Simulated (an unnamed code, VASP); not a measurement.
**SnSO in VASP and in the unnamed code**

File POSCAR:

```
SnSO
1.0
    3.2901790327      0.0000000000      0.0000000000
   -1.6450895163      2.8493786253      0.0000000000
    0.0000000000      0.0000000000     29.1107887816
Sn O S
1 1 1
Direct
    0.0000000000      0.0000000000      0.3159230548
    0.3333333333      0.6666666667      0.3496407984
    0.6666666667      0.3333333333      0.2619273324
```

The input INCAR.step1:

```
PREC     = Accurate       # precision mode
ENCUT    = 520            # plane-wave cutoff, eV
ISMEAR   = 0              # smearing method
SIGMA    = 0.01           # smearing width, eV
LREAL    = F              # projectors in reciprocal space
LASPH    = T              # aspherical terms in the spheres
NELM     = 60             # most SCF steps
LDIPOL   = T            
IDIPOL   = 3            
DIPOL    = 0.5 0.5 0.309
NBANDS   = 20             # bands
GGA      = PE             # functional
ALGO     = Normal         # electronic algorithm
EDIFF    = 1E-4           # SCF threshold, eV
LWAVE    = T              # write WAVECAR
LCHARG   = F              # write CHGCAR
```

Contents of INCAR.step2:

```
PREC     = Accurate       # precision mode
ENCUT    = 520            # plane-wave cutoff, eV
EDIFF    = 1E-6           # SCF threshold, eV
ISMEAR   = 0              # smearing method
SIGMA    = 0.01           # smearing width, eV
LREAL    = F              # projectors in reciprocal space
LASPH    = T              # aspherical terms in the spheres
NELM     = 60             # most SCF steps
ALGO     = Normal         # electronic algorithm
ISIF     = 2              # what is computed and relaxed
LWAVE    = F              # write WAVECAR
LCHARG   = T              # write CHGCAR
LDIPOL   = T            
IDIPOL   = 3            
DIPOL    = 0.5 0.5 0.309
METAGGA  = R2SCAN         # meta-GGA
LMIXTAU  = T            
LELF     = T              # ELF
LVHAR    = T            
LVACPOTAV= T            
NBANDS   = 20             # bands
ISTART   = 1
```

The input KPOINTS:

```
Automatic mesh
0
Gamma
  12 12 1
```

Input for the unnamed code:

```yaml
crystal:
  lattice:
    - [3.2901790327, 0.0, 0.0]
    - [-1.6450895163, 2.8493786253, 0.0]
    - [0.0, 0.0, 29.1107887816]
  atoms:
    - { symbol: Sn, position: [0.0, 0.0, 0.3159230548] }
    - { symbol: O, position: [0.3333333333, 0.6666666667, 0.3496407984] }
    - { symbol: S, position: [0.6666666667, 0.3333333333, 0.2619273324] }
  periodic: [true, true, false]
kpoints:
  mp_grid: { grid: [12, 12, 1] }
  band_path:
    path: [[0.0, 0.0, 0.0], [0.5, 0.0, 0.0], [0.3333333333, 0.3333333333, 0.0]]
    npoints: 1
hamiltonian:
  xc: r2scan
scf:
  occupations: { method: fixed }
  n_extra_bands: 4
output:
  forces: true
  stress: true
  eigenvalues: true
  write_density: true
  write_potential: true
  elf: true
  volumetric_format: npy
```

Change from the starting cell: hydrostatic strain -4.0%.

Alike in both runs: task single point; functional r2SCAN; k mesh 12 × 12 × 1; no spin polarisation.

|  | VASP | unnamed code |
| --- | --- | --- |
| version | VASP 6.6.1 | unnamed code |
| potentials or method | VASP PAW PBE potentials, release 64 (Sn_d, O, S) | plane waves, PAW |
| plane-wave cutoff (eV) | 520 | 500 |
| occupations | gaussian, width 0.01 eV | fixed |
| valence electrons in the cell | 26 | 26 |

```csv
,VASP,unnamed code,unnamed code less VASP
gap on the k mesh at the Fermi level (eV),0.94,0.96,+0.019
rms of the force components (eV/Å),0.049,0.000,-0.0486
```

VASP's potentials were made for PBE, not for r2SCAN. Atom by atom the forces differ by 0.049 eV/Å (rms over components). The unnamed code's warnings: xc potential rough in thin density.

Cost of the runs:

|  | VASP | unnamed code |
| --- | --- | --- |
| wall time | not given | 8.2 s |
| run on | 1 core | 4 threads |
| processor | Intel Xeon 6975P-C (Granite Rapids) | Arm Neoverse V2 |
| launch command | `mpirun -np 1 vasp_std > vasp.out` | `dft run input.yaml --threads 4 --pin off --max-ram 5529MiB --backend cpu --events-out ev --progress --plain --runs-dir out` |

Each time is that of a single run on a host shared with other jobs, which can slow it. A run may also have computed things that aren't shown. The unnamed code was a development build.
